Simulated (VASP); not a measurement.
A run of VASP 6.6.1 is set up as follows.

File INCAR:

```
SYSTEM = GeCl5
PREC     = Accurate       ! precision mode
ENCUT    = 520            ! plane-wave cutoff, eV
EDIFF    = 1E-7           ! SCF threshold, eV
ISMEAR   = 0              ! smearing method
SIGMA    = 0.1            ! smearing width, eV
LREAL    = .FALSE.        ! projectors in reciprocal space
LASPH    = .TRUE.         ! aspherical terms in the spheres
NELM     = 100            ! most SCF steps
ALGO     = Normal         ! electronic algorithm
ISIF     = 2              ! what is computed and relaxed
LWAVE    = .FALSE.        ! write WAVECAR
LCHARG   = .FALSE.        ! write CHGCAR
GGA      = PE             ! functional
NBANDS   = 34             ! bands
```

KPOINTS

```
Automatic mesh
0
G
  6 6 2
  0 0 0
```

POSCAR

```
GeCl5
1.0
    3.7298734490      0.0000000000      0.0000000000
   -1.8649367245      3.2301651597      0.0000000000
    0.0000000000      0.0000000000     13.8382315598
Ge Cl
1 5
Direct
    0.0000000000      0.0000000000      0.0000000000
    0.6666666667      0.3333333333      0.1197252068
    0.0000000000      0.0000000000      0.3680279538
    0.6666666667      0.3333333333      0.5000000000
    0.0000000000      0.0000000000      0.6319720462
    0.6666666667      0.3333333333      0.8802747932
```

Potentials or basis: VASP PAW PBE potentials, release 64 (Ge_d, Cl).

Launch:

```bash
$ cat potpaw_PBE.64/Ge_d/POTCAR potpaw_PBE.64/Cl/POTCAR > POTCAR
$ mpirun -np 1 vasp_std > vasp.out
```

(1) Predict the largest force.

(2) Estimate the pressure.

Answers

(1) 0.019 eV/Å.

(2) 0.0 GPa.

Caveat: this functional lacks dispersion, which binds layers or chains, so the pressure and a relaxed spacing across them are unreliable; an odd number of electrons without spin polarisation forces a metal; a magnetic or distorted state may lie lower.

The PBE single point behind this (6 atoms in its input) needed 69 s of wall time on one MPI rank of Intel Xeon 6975P-C (Granite Rapids). The host was shared with other jobs, which can slow a run.
